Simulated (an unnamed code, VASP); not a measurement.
**Cu: VASP beside the unnamed code**

The input INCAR:

```
PREC = Accurate
ENCUT = 520
EDIFF = 1E-7
ISMEAR = 0
SIGMA = 0.15
LREAL = F
LASPH = T
NELM = 100
ALGO = Fast
ISIF = 2
LWAVE = F
LCHARG = T
LELF = T
LVHAR = T
NBANDS = 18
```

KPOINTS

```
Automatic mesh
0
Gamma
  20 20 18
```

POSCAR

```
Cu
1.0
    1.1988715060     -3.9071941049      0.0000000000
    1.1988715060      3.9071941049      0.0000000000
    0.0000000000      0.0000000000      2.4356971987
Cu
2
Direct
    0.0803713069      0.8128616215      0.2500000000
    0.9196286931      0.1871383785      0.7500000000
```

Input for the unnamed code:

```yaml
crystal:
  lattice:
    - [1.198871506, -3.9071941049, 0.0]
    - [1.198871506, 3.9071941049, 0.0]
    - [0.0, 0.0, 2.4356971987]
  atoms:
    - { symbol: Cu, position: [0.0803713069, 0.8128616215, 0.25] }
    - { symbol: Cu, position: [0.9196286931, 0.1871383785, 0.75] }
basis:
  ecutwfc: 520.0
kpoints:
  mp_grid: { grid: [20, 20, 18] }
hamiltonian:
  xc: lda
  pseudopotentials: { kind: paw, paw: { folder: soft_1 } }
scf:
  occupations: { method: gaussian, width: 0.15 }
output:
  forces: true
  stress: true
  eigenvalues: true
```

Change from the starting cell: mode 4 frozen in at -0.128 Å and mode 5 at +0.000 Å (largest displacements).

Alike in both runs: task single point; functional LDA; k mesh 20 × 20 × 18; occupations gaussian, width 0.15 eV; no spin polarisation.

```csv
,VASP,unnamed code
version,VASP 6.6.1,unnamed code
potentials or method,"VASP PAW LDA potentials, release 64 (Cu), cutoff 520 eV","scalar-relativistic, plane waves, PAW"
valence electrons in the cell,22,38
```

|  | VASP | unnamed code | unnamed code less VASP |
| --- | --- | --- | --- |
| gap on the k mesh at the Fermi level (eV) | none | none | - |
| pressure (GPa) | 1.7 | 0.7 | -0.99 |
| traceless stress, the component that is largest in VASP (GPa) | 7.50 | 7.42 | -0.083 |
| rms of the force components (eV/Å) | 0.238 | 0.234 | -0.0041 |

LDA's correlation is that of Perdew and Zunger in VASP and of Perdew and Wang (1992) in the unnamed code. Atom by atom the forces differ by 0.004 eV/Å (rms over components). A gap of «none» marks a metal or a gap that the smearing closes. VASP's potentials hold 22 valence electrons a cell and the unnamed code's 38, so a difference there can come from the potentials and not from the codes.

Cost of the runs:

- unnamed code: 81 s of wall time on 2 threads of an Arm Neoverse N1, started by `dft run input.yaml --threads 2 --pin off --max-ram 4096MiB --backend cpu --events-out ev --progress --plain --runs-dir out`.

Each run was timed once on a host shared with other jobs, which can slow it. A run may also have computed things that aren't shown. The unnamed code was a development build. These times show the scale of the cost.
